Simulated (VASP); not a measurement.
# Al2O3 (P1) in VASP: further runs

Runs on Al2O3. Level: LDA. Tasks: single point.

All numbers are computed with VASP 6.6.1; they aren't measurements. Logs are shortened: lines on timing, memory, paths and dates and some standing lists are left out, and cuts for length are marked.

### Step 1. The cell of the first run

The typed cell holds 5 atoms: a = 6.021 Å, b = 6.021 Å, c = 6.021 Å, α = 28.87°, β = 28.87°, γ = 28.87°.

### Step 2. Single point, LDA (all Al atoms moved +0.050 Å, as atom 1 along Cartesian [1 0 0])

File INCAR:

```
ALGO = Normal
EDIFF = 1E-6
ENCUT = 520
GGA = CA
ISIF = 2
ISMEAR = 0
LASPH = True
LCHARG = False
LREAL = False
LWAVE = False
NBANDS = 20
NELM = 100
PREC = Accurate
SIGMA = 0.05
```

File KPOINTS:

```
k-points
0
Gamma
  9 9 9
```

File POSCAR:

```
Al2O3
1.0
    1.5008432480      0.8665122532      5.7667137800
   -1.5008432480      0.8665122532      5.7667137800
    0.0000000000     -1.7330245065      5.7667137800
Al O
2 3
Direct
    0.8237185825      0.7904039775      0.8070612800
    0.3233969125      0.2900823075      0.3067396100
    0.9718274100      0.9718274100      0.9718274100
    0.4178758700      0.4178758700      0.4178758700
    0.1934948100      0.1934948100      0.1934948100
```

Potentials or basis: VASP PAW LDA potentials, release 64 (Al, O).

The run is started by

```bash
$ cat potpaw_LDA.64/Al/POTCAR potpaw_LDA.64/O/POTCAR > POTCAR
$ mpirun -np 1 vasp_std > vasp.out
```

OUTCAR:

```text
EDIFF = 1E-6
   ENCUT = 520
   GGA = CA
   ISIF = 2
   ISMEAR = 0
   LASPH = True
   LREAL = False
   NELM = 100
   PREC = Accurate

 ion  position               nearest neighbor table
   1  0.824  0.790  0.807-   5 1.92   4 1.95   5 1.96   4 1.98   5 2.00   4 2.02   2 3.36   2 3.36
                             2 3.36
   2  0.323  0.290  0.307-   3 1.69   3 1.73   3 1.78   4 1.92   5 1.96   1 3.36   1 3.36   1 3.36

   3  0.972  0.972  0.972-   2 1.69   2 1.73   2 1.78
   4  0.418  0.418  0.418-   2 1.92   1 1.95   1 1.98   1 2.02
   5  0.193  0.193  0.193-   1 1.92   2 1.96   1 1.96   1 2.00

  LATTYP: Found a trigonal (rhomboedric) cell.
 ALAT       =     6.0214916558
 COS(alpha) =     0.8757511181

  Lattice vectors:

 A1 = (   1.5008432480,   0.8665122532,   5.7667137800)
 A2 = (  -1.5008432480,   0.8665122532,   5.7667137800)
 A3 = (   0.0000000000,  -1.7330245065,   5.7667137800)

Analysis of symmetry for initial positions (statically):
=====================================================================
 Subroutine PRICEL returns:
 Original cell was already a primitive cell.

 Routine SETGRP: Setting up the symmetry group for a
 trigonal (rhombohedral) supercell.

 Subroutine GETGRP returns: Found  1 space group operations
 (whereof  1 operations were pure point group operations)
 out of a pool of 12 trial point group operations.

The static configuration has the point symmetry C_1 .

Analysis of symmetry for dynamics (positions and initial velocities):
=====================================================================
 Subroutine PRICEL returns:
 Original cell was already a primitive cell.

 Routine SETGRP: Setting up the symmetry group for a
 trigonal (rhombohedral) supercell.

 Subroutine GETGRP returns: Found  1 space group operations
 (whereof  1 operations were pure point group operations)
 out of a pool of 12 trial point group operations.

The dynamic configuration has the point symmetry C_1 .

 Subroutine INISYM returns: Found  1 space group operations
 (whereof  1 operations are pure point group operations),
 and found     1 'primitive' translations

----------------------------------------------------------------------------------------

                                     Primitive cell

[... 88 lines left out ...]
   ISTART =      0    job   : 0-new  1-cont  2-samecut
   ICHARG =      2    charge: 1-file 2-atom 10-const
   ISPIN  =      1    spin polarized calculation?
   LNONCOLLINEAR =      F non collinear calculations
   LSORBIT =      F    spin-orbit coupling
   LASPH  =      T    aspherical Exc in radial PAW
   ENCUT  =  520.0 eV  38.22 Ry    6.18 a.u.  11.20 11.20 11.20*2*pi/ulx,y,z
   NELM   =    100;   NELMIN=  2; NELMDL= -5     # of ELM steps
   EDIFF  = 0.1E-05   stopping-criterion for ELM
   LREAL  =      F    real-space projection
[... 7 lines left out ...]
   TEBEG  =    0.0;   TEEND  =   0.0 temperature during run
   PSTRESS=    0.0 pullay stress
   NELECT =      24.0000    total number of electrons
   NUPDOWN=      -1.0000    fix difference up-down
   EMIN   =  10.00;   EMAX   =-10.00  energy-range for DOS
   EFERMI =   0.00;   METHOD = LEGACY
   ISMEAR =     0;   SIGMA  =   0.05  broadening in eV -4-tet -1-fermi 0-gaus
   EFERMI_NEDOS =   21; number of points for ismear=-14 and -15
   IALGO  =     38    algorithm
   IMIX   =      4    mixing-type and parameters
     AMIX     =   0.40;   BMIX     =  1.00
     AMIX_MAG =   1.60;   BMIX_MAG =  1.00
  volume/ion in A,a.u.               =       9.00        60.73
  Fermi-wavevector in a.u.,A,eV,Ry     =   1.327645  2.508886 23.982196  1.762642
  Thomas-Fermi vector in A             =   2.456942
   LORBIT       =      0    0 simple, 1 ext, 2 COOP (PROOUT), +10 PAW based schemes
   GGA     = CA    functional components
   LHFCALC =     F    Hartree Fock is set to
   AEXX    =    0.0000 exact exchange contribution
   IVDW    =     0    specifies the selected vdW correction
   LEPSILON=     F    determine dielectric tensor
   LRPA    =     F    only Hartree local field effects (RPA)
 non-spin polarized calculation
 Gauss-broadening in eV      SIGMA  =   0.05
  energy-cutoff  :      520.00
  volume of cell :       45.00
 maximum number of plane-waves:      1236
 NGX is ok and might be reduce to    48
   NGX = 23   NGY = 23   NGZ = 23

 number of electron      24.0000000 magnetization

 Free energy of the ion-electron system (eV)
  ---------------------------------------------------
  ext. energy  EPLUGINS =         0.00000000
  ---------------------------------------------------
  free energy    TOTEN  =       -40.91509858 eV

  energy without entropy =      -40.91509858  energy(sigma->0) =      -40.91509858

 E-fermi :   6.2666     XC(G=0): -11.8378

 val. band max:        6.0234811105   @ k =   0.0000   0.0000   0.0000
 cond. band min:      10.2402214256   @ k =   0.0000   0.0000   0.0000
 fundamental gap:      4.2167403151
 Fermi energy:         6.2665853752

 k-point     1 :       0.0000    0.0000    0.0000
  band No.  band energies     occupation
      1     -13.5932      2.00000
      2     -11.7878      2.00000
      3     -10.6166      2.00000
      4       0.9573      2.00000
      5       1.5081      2.00000
      6       2.0150      2.00000
[... 541 lines left out ...]
     19      19.6355      0.00000
     20      20.4105      0.00000

 [... further k-points ...]

------------------------ aborting loop because EDIFF is reached ----------------------------------------

  FORCE on cell =-STRESS in cart. coord.  units (eV):
  Direction    XX          YY          ZZ          XY          YZ          ZX
  --------------------------------------------------------------------------------------
  -------------------------------------------------------------------------------------
  Total       -0.4623161     -0.6177021     -1.0837312      0.9435765     -0.0437302      0.0413681
  in kB      -16.4611385    -21.9937847    -38.5871273     33.5968074     -1.5570477      1.4729461
  external PRESSURE =     -25.6806835 kB  Pullay stress =       0.0000000 kB

 VOLUME and BASIS-vectors are now :
 -----------------------------------------------------------------------------
  energy-cutoff  :      520.00
  volume of cell :       45.00
      direct lattice vectors                 reciprocal lattice vectors
     1.500843248  0.866512253  5.766713780     0.333146050  0.192341962  0.057802996
    -1.500843248  0.866512253  5.766713780    -0.333146050  0.192341962  0.057802996
     0.000000000 -1.733024507  5.766713780     0.000000000 -0.384683923  0.057802996

 POSITION                                       TOTAL-FORCE (eV/Angst)
 -----------------------------------------------------------------------------------
      0.05000     -0.00000     13.96227        -0.370770      0.003814     -0.023850
      0.05000     -0.00000      5.30664        -1.416701     -0.135031      0.007196
      0.00000     -0.00000     16.81275         1.290834      0.135873     -0.004924
      0.00000     -0.00000      7.22931         0.229492      0.020385     -0.010628
      0.00000     -0.00000      3.34749         0.267145     -0.025041      0.032207
 -----------------------------------------------------------------------------------
    total drift:                                0.000078      0.000011     -0.000135

  FREE ENERGIE OF THE ION-ELECTRON SYSTEM (eV)
  ---------------------------------------------------
  free  energy   TOTEN  =       -40.9150985821 eV

  energy  without entropy=      -40.9150985821  energy(sigma->0) =      -40.91509858
```

OSZICAR:

```text
N       E                     dE             d eps       ncg     rms          rms(c)
DAV:   1     0.760285759259E+02    0.76029E+02   -0.12520E+04 14600   0.112E+03
DAV:   2    -0.413239721320E+02   -0.11735E+03   -0.11458E+03 16688   0.240E+02
DAV:   3    -0.457332457050E+02   -0.44093E+01   -0.43957E+01 19660   0.460E+01
DAV:   4    -0.457537046157E+02   -0.20459E-01   -0.20457E-01 17616   0.351E+00
DAV:   5    -0.457538491404E+02   -0.14452E-03   -0.14452E-03 19184   0.292E-01    0.130E+01
DAV:   6    -0.410576737270E+02    0.46962E+01   -0.14390E+01 16792   0.264E+01    0.491E+00
DAV:   7    -0.409763022287E+02    0.81371E-01   -0.38441E-01 17336   0.410E+00    0.238E+00
DAV:   8    -0.409235471642E+02    0.52755E-01   -0.34670E-02 18204   0.177E+00    0.828E-01
DAV:   9    -0.409150266313E+02    0.85205E-02   -0.83766E-03 19204   0.783E-01    0.166E-01
DAV:  10    -0.409151134654E+02   -0.86834E-04   -0.49001E-04 17116   0.163E-01    0.697E-02
DAV:  11    -0.409150978296E+02    0.15636E-04   -0.53350E-05 18792   0.702E-02    0.336E-02
DAV:  12    -0.409150985977E+02   -0.76815E-06   -0.13431E-05 17108   0.295E-02    0.815E-03
DAV:  13    -0.409150985821E+02    0.15607E-07   -0.10251E-06 11656   0.918E-03
   1 F= -.40915099E+02 E0= -.40915099E+02  d E =-.209412E-14
```

It took 16 min on 1 thread of Intel Xeon Platinum 8259CL at 2.50GHz (Skylake/Cascade Lake), shared host; peak memory 0.43 GiB.

Results:

| Quantity | Value |
| --- | --- |
| Free energy | -40.9151 eV |
| Pressure | -2.6 GPa |
| Largest force | 1.423 eV/Å |
| Band gap on the k mesh | 4.22 eV |

Forces in eV/Å, atoms in the order of the input:
```
Al  -0.371  0.004 -0.024
Al  -1.417 -0.135  0.007
O    1.291  0.136 -0.005
O    0.229  0.020 -0.011
O    0.267 -0.025  0.032
```

Stress tensor (GPa, compression positive):
```
-1.65  3.36  0.15
 3.36 -2.20 -0.16
 0.15 -0.16 -3.86
```

Caveat: the cell differs from its parent crystal (all Al atoms moved +0.050 Å, as atom 1 along Cartesian [1 0 0]); forces of over 1 eV/Å act on the atoms, so gaps and moduli don't describe the material at rest. A k mesh can miss the band edges.

### Step 3. Single point, LDA (all Al atoms moved -0.100 Å, as atom 1 along Cartesian [1 0 0])

File INCAR:

```
SYSTEM = Al2O3
ALGO = Normal
EDIFF = 1E-7
ENCUT = 520
GGA = CA
ISIF = 2
ISMEAR = 0
LASPH = .True.
LCHARG = .True.
LELF = .True.
LREAL = .False.
LVHAR = .True.
LWAVE = .False.
NBANDS = 20
NELM = 100
PREC = Accurate
SIGMA = 0.05
```

File KPOINTS:

```
k-points
0
Gamma
  9 9 9
  0 0 0
```

POSCAR: that of step 2 with these lines changed.

```diff
@@ -8,4 +8,4 @@
 Direct
-    0.8237185825      0.7904039775      0.8070612800
-    0.3233969125      0.2900823075      0.3067396100
+    0.7737466750      0.8403758850      0.8070612800
+    0.2734250050      0.3400542150      0.3067396100
     0.9718274100      0.9718274100      0.9718274100
```

Potentials or basis: VASP PAW LDA potentials, release 64 (Al, O).

The run is started by

```bash
$ cat potpaw_LDA.64/Al/POTCAR potpaw_LDA.64/O/POTCAR > POTCAR
$ mpirun -np 1 vasp_std > vasp.out
```

It took 18 min on 1 thread of Intel Xeon Platinum 8259CL at 2.50GHz (Skylake/Cascade Lake), shared host; peak memory 0.43 GiB.

Results (log left out):

```
Free energy            : -40.7797 eV
Pressure               : -1.2 GPa
Largest force          : 2.942 eV/Å
Band gap on the k mesh : 4.21 eV
```

Forces in eV/Å, atoms in the order of the input:
```
Al   0.757  0.015 -0.035
Al   2.891 -0.545  0.021
O   -2.640  0.548 -0.014
O   -0.466  0.082 -0.084
O   -0.543 -0.101  0.112
```

Stress tensor (GPa, compression positive):
```
 1.13 -6.89 -0.29
-6.89 -1.04 -0.63
-0.29 -0.63 -3.57
```

Levels at points of the mesh, in eV from the valence-band top:
| k point | band 8 | band 9 | band 10 | band 11 | band 12 | band 13 | band 14 | band 15 | band 16 | band 17 |
| --- | --- | --- | --- | --- | --- | --- | --- | --- | --- | --- |
| (0.00, 0.00, 0.00) | -1.97 | -1.92 | -1.02 | -0.99 | 0.00 | 4.21 | 7.50 | 7.66 | 12.15 | 12.31 |

Caveat: the cell differs from its parent crystal (all Al atoms moved -0.100 Å, as atom 1 along Cartesian [1 0 0]); forces of over 1 eV/Å act on the atoms, so gaps and moduli don't describe the material at rest.
